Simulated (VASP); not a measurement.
A run of VASP 6.6.1 is set up as follows.

The input INCAR:

```
ALGO     = Normal         # electronic algorithm
EDIFF    = 1E-6           # SCF threshold, eV
ENCUT    = 600            # plane-wave cutoff, eV
GGA      = PE             # functional
GGA_COMPAT= False        
ISIF     = 2              # what is computed and relaxed
ISMEAR   = 0              # smearing method
LASPH    = True           # aspherical terms in the spheres
LCHARG   = True           # write CHGCAR
LELF     = True           # ELF
LREAL    = False          # projectors in reciprocal space
LVHAR    = True         
LWAVE    = False          # write WAVECAR
NBANDS   = 18             # bands
NELM     = 120            # most SCF steps
PREC     = Accurate       # precision mode
SIGMA    = 0.1            # smearing width, eV
```

Contents of KPOINTS:

```
k-points
0
Gamma
  10 10 10
```

File POSCAR:

```
NaCuH3
1.0
    3.5385226675      0.0000000000      0.0000000000
    0.0000000000      3.5385226675      0.0000000000
    0.0000000000      0.0000000000      3.5385226675
Na Cu H
1 1 3
Direct
    0.0000000000      0.0000000000      0.0000000000
    0.5000000000      0.5000000000      0.5000000000
    0.0000000000      0.5000000000      0.5000000000
    0.5000000000      0.0000000000      0.5000000000
    0.5000000000      0.5000000000      0.0000000000
```

Potentials or basis: VASP PAW PBE potentials, release 64 (Na_pv, Cu, H).

Command:

```bash
$ cat potpaw_PBE.64/Na_pv/POTCAR potpaw_PBE.64/Cu/POTCAR potpaw_PBE.64/H/POTCAR > POTCAR
$ mpirun -np 1 vasp_std > vasp.out
```

What does it give for the pressure?

-1.7 GPa.

Predict the band gap on the k mesh.

zero (an odd number of electrons rules out a gap without spin polarisation).

Caveat: an odd number of electrons without spin polarisation forces a metal; a magnetic or distorted state may lie lower.

Time and hardware: the PBE single point behind this (5 atoms in its input) took 48 s of wall time on one MPI rank of Intel Xeon 8481C. The host was shared, so the time is rough.
